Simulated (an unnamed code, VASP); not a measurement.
SiGeO4: VASP beside the unnamed code

```
Si Ge O
1.0
     3.06082   -3.09954    0.00088
     3.06666    3.10514    0.00065
     0.00139   -0.00015    5.59724
Si Ge O
2 2 8
Direct
  0.50000 0.50001 0.25001
  0.50001 0.49999 0.75000
  0.00001 0.00001 0.99999
  0.00001 0.99999 0.50000
  0.68506 0.31573 0.00000
  0.68506 0.31573 0.50000
  0.20317 0.20237 0.25000
  0.20316 0.20238 0.74998
  0.31493 0.68426 0.00000
  0.31494 0.68427 0.50000
  0.79684 0.79762 0.25000
  0.79683 0.79764 0.75001
```

Change from the starting cell: cell x2, atoms moved at random (sigma 0.15 Å) and cell strained at random (1.5 %), then relaxed without symmetry.

Alike in both runs: functional PBE; k mesh 4 × 4 × 4; occupations gaussian, width 0.1 eV; no spin polarisation.

The unnamed code relaxed the structure, and its values are those at the end. VASP's run is a single point on that final structure, the one shown.

```csv
,VASP,unnamed code
version,VASP 6.6.1,unnamed code
potentials or method,"VASP PAW PBE potentials, release 64 (Si, Ge_d, O)","scalar-relativistic, plane waves, PAW"
plane-wave cutoff (eV),600,420
valence electrons in the cell,84,84
```

VASP gave:

| Property | Result |
| --- | --- |
| gap on the k mesh at the Fermi level (eV) | 2.70 |
| least direct gap on the mesh (eV) | 2.70 |
| pressure (GPa) | -0.3 |
| rms of the force components (eV/Å) | 0.003 |

What did the unnamed code give for the same quantities?

gap on the k mesh at the Fermi level (eV): 2.71; least direct gap on the mesh (eV): 2.71; pressure (GPa): 0.0; rms of the force components (eV/Å): 0.002.

How long it took:

- unnamed code: 118 s of wall time on 1 thread of an Intel Xeon at 2.7 GHz, started by `dft run input.yaml --threads 1 --pin off --max-ram 2560MiB --backend cpu --events-out ev --progress --plain --runs-dir out`.

Each time is that of a single run on a host shared with other jobs, which can slow it. The unnamed code's time covers its whole relaxation, of 7 steps. The unnamed code was a development build. These times show the scale of the cost.
